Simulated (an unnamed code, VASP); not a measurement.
# One calculation of TaSi2, two programs

```
Ta Si
1.0
     4.78390    0.00000    0.00000
    -2.39195    4.14298    0.00000
     0.00000    0.00000    6.57000
Ta Si
3 6
Direct
  0.50000 0.00000 0.00000
  0.50000 0.50000 0.66667
  0.00000 0.50000 0.33333
  0.15897 0.31794 0.00000
  0.84103 0.15897 0.66667
  0.68206 0.84103 0.33333
  0.84103 0.68206 0.00000
  0.15897 0.84103 0.66667
  0.31794 0.15897 0.33333
```

Alike in both runs: task relaxation of cell and atoms; functional LDA; k mesh 8 × 8 × 5; occupations fermi-dirac, width 0.1 eV; no spin polarisation.

|  | VASP | unnamed code |
| --- | --- | --- |
| version | VASP 6.6.1 | unnamed code |
| potentials or method | VASP PAW LDA potentials, release 64 (Ta_pv, Si), cutoff 600 eV | PAW plane waves |
| valence electrons in the cell | 57 | 63 |

```csv
,VASP,unnamed code,unnamed code less VASP
"gap on the k mesh at the Fermi level, each at its own relaxed structure (eV)",none,none,-
relaxed volume (Å³/atom),14.10,14.06,-0.042
relaxed cell length with the largest relative difference (Å),4.739,4.734,-0.0047
```

LDA's correlation is that of Perdew and Zunger in VASP and of Perdew and Wang (1992) in the unnamed code. A gap of «none» marks a metal or a gap that the smearing closes. VASP's potentials hold 57 valence electrons a cell and the unnamed code's 63, so a difference there can come from the potentials and not from the codes.

Spin-orbit coupling is off throughout.

Cost of the runs:

- unnamed code: 12 s of wall time on 4 threads of an Intel Xeon 6975P-C (Granite Rapids), started by `dft run input.yaml --threads 4 --pin off --max-ram 10240MiB --backend cpu --events-out ev --progress --plain --runs-dir out`.

Each time is that of a single run on a host shared with other jobs, which can slow it. The unnamed code's time covers its whole relaxation, of 5 steps. The unnamed code was a development build.
